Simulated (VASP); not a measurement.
Runs of VASP 6.6.1 on Y. The structure is that of space group P6_3/mmc (No. 194), or close to it. The cells are those of the table. 

| task | cell | k mesh | cutoff (eV) | gap on the mesh (eV) | pressure (GPa) |
| --- | --- | --- | --- | --- | --- |
| single point | a = 2.943, b = 2.943, c = 9.410 Å, angles 90.0, 90.0, 120.0°, 4 atoms | 15 × 15 × 4 | 520 | none | 59.7 |
| relaxation of cell and atoms | relaxed to 30 GPa from a = 3.219, b = 3.219, c = 10.347 Å, angles 90.0, 90.0, 120.0°, 4 atoms | 15 × 15 × 4 | 600 | none | 30.0 |
| single point | a = 3.599, b = 3.599, c = 11.572 Å, angles 90.0, 90.0, 120.0°, 4 atoms | 15 × 15 × 4 | 520 | none | -0.1 |
| single point | a = 3.413, b = 3.413, c = 10.985 Å, angles 90.0, 90.0, 120.0°, 4 atoms | 15 × 15 × 4 | 520 | none | (a) |
| relaxation of cell and atoms | relaxed to 60 GPa from a = 3.065, b = 3.065, c = 9.826 Å, angles 90.0, 90.0, 120.0°, 4 atoms | 15 × 15 × 4 | 600 | none | 60.0 |
| single point | a = 3.306, b = 3.306, c = 10.627 Å, angles 90.0, 90.0, 120.0°, 4 atoms | 15 × 15 × 4 | 520 | none | 14.7 |
| single point | a = 3.598, b = 3.598, c = 11.352 Å, angles 90.0, 90.0, 120.0°, 4 atoms | 18 × 18 × 6 | 500 | none | 0.7 |
| single point | a = 3.598, b = 3.598, c = 11.584 Å, angles 90.0, 90.0, 120.0°, 4 atoms | 18 × 18 × 6 | 500 | none | -0.1 |

Alike in all rows: level PBE; potentials or basis VASP PAW PBE potentials, release 64 (Y_sv); no spin polarisation; smearing gaussian 0.1 eV.

Task: Estimate the missing entries.

Result: (a) 7.8.

Caveats: the cell stands under pressure (at least some runs); the cell is relaxed towards a set pressure, so the run minimises the enthalpy, not the energy (at least some runs).

A k mesh can miss the band edges, and the runs leave out spin-orbit coupling on Y.

A gap of «none» marks levels without a gap at the run's occupations.

Wall-clock times with 4 atoms in the input: PBE single point (6 runs), 6 to 15 min each; PBE cell relaxation (2 runs), 38 to 50 min each. They ran on one MPI rank of various AMD EPYC and Intel Xeon processors. Launch command: `mpirun -np 1 vasp_std > vasp.out`. This isn't a like-for-like benchmark. The hosts were shared with other jobs, which can slow a run.
